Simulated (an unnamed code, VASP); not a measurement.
## One calculation of Ge2Sb2Te, two programs

```
CELL_PARAMETERS angstrom
4.13588 0.00000 0.00000
-2.06794 3.58178 0.00000
0.00000 0.00000 8.99811
ATOMIC_POSITIONS crystal
Ge 0.66667 0.33333 0.80003
Ge 0.33333 0.66667 0.19997
Sb 0.33333 0.66667 0.61379
Sb 0.66667 0.33333 0.38621
Te 0.00000 0.00000 0.00000
```

Alike in both runs: functional PBE; k mesh 5 × 5 × 2; occupations gaussian, width 0.2 eV; no spin polarisation.

The unnamed code relaxed the structure, and its values are those at the end. VASP's run is a single point on that final structure, the one shown.

|  | VASP | unnamed code |
| --- | --- | --- |
| version | VASP 6.6.1 | unnamed code |
| potentials or method | VASP PAW PBE potentials, release 64 (Ge_d, Sb, Te), cutoff 500 eV | scalar-relativistic, plane waves, PAW |
| valence electrons in the cell | 44 | 74 |

VASP gave:

```
gap on the k mesh at the Fermi level (eV) : none
pressure (GPa)                            : -0.3
rms of the force components (eV/Å)        : 0.018
```

Q: Which values does the unnamed code return?

A: gap on the k mesh at the Fermi level (eV): none; pressure (GPa): -0.3; rms of the force components (eV/Å): 0.019.

A gap of «none» marks a metal or a gap that the smearing closes. VASP's potentials hold 44 valence electrons a cell and the unnamed code's 74, so a difference there can come from the potentials and not from the codes.

Spin-orbit coupling is off throughout.

Run times:

|  | unnamed code | VASP |
| --- | --- | --- |
| wall time | 29 s | not given |
| run on | 1 thread | 1 core |
| processor | Intel Xeon Platinum 8488C (Sapphire Rapids) | Intel Xeon 6975P-C |
| launch command | `dft run input.yaml --threads 1 --pin off --max-ram 2560MiB --backend cpu --events-out ev --progress --plain --runs-dir out` | `mpirun -np 1 vasp_std > vasp.out` |

Each run was timed once on a shared host, so it is rough. The unnamed code's time covers its whole relaxation, of 7 steps. The unnamed code was a development build. These times show the scale of the cost.
